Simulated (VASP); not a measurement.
VO2, 6 atoms in the cell. The structure is tetragonal, space group P4_2/mnm (No. 136). Conventional cell: a = 4.507 Å, b = 4.507 Å, c = 3.044 Å, α = 90.00°, β = 90.00°, γ = 90.00°. V (site symmetry mmm) has 6 O at 1.91 to 1.99 Å within 2.5 Å. O (site symmetry m2m) has 3 V at 1.91 to 1.99 Å and 1 O at 2.55 Å within 2.6 Å. 

```yaml
Program: VASP 6.6.1
Task: relaxation of cell and atoms
Functional: PBE
Potentials_or_basis: VASP PAW PBE potentials, release 64 (V_sv, O)
Cutoff: 600 eV
k_mesh: 6 × 6 × 9
Occupations: fermi-dirac, width 0.05 eV
Spin: collinear spin, ferromagnetic start
Starting_moments: "[2.0, 2.0, 0.0, 0.0, 0.0, 0.0] μB"
Dipole_correction: no
Further_INCAR_settings: ALGO = Normal; EDIFF = 1e-07; IBRION = 2; EDIFFG = -0.01; NSW = 60; ISIF = 3
```

Potentials or basis: VASP PAW PBE potentials, release 64 (V_sv, O).

Launch:

```sh
$ cat potpaw_PBE.64/V_sv/POTCAR potpaw_PBE.64/O/POTCAR > POTCAR
$ mpirun -np 1 vasp_std > vasp.out
```

Hardware: 1 thread of Oxide Virtual Turin-like Processor (shared host).

How long does it take, and how much memory?

It took 21 min on 1 thread of Oxide Virtual Turin-like Processor, on a shared host, peak memory 0.29 GiB. Counts: scf iterations 96, k points 50, ion steps 9.
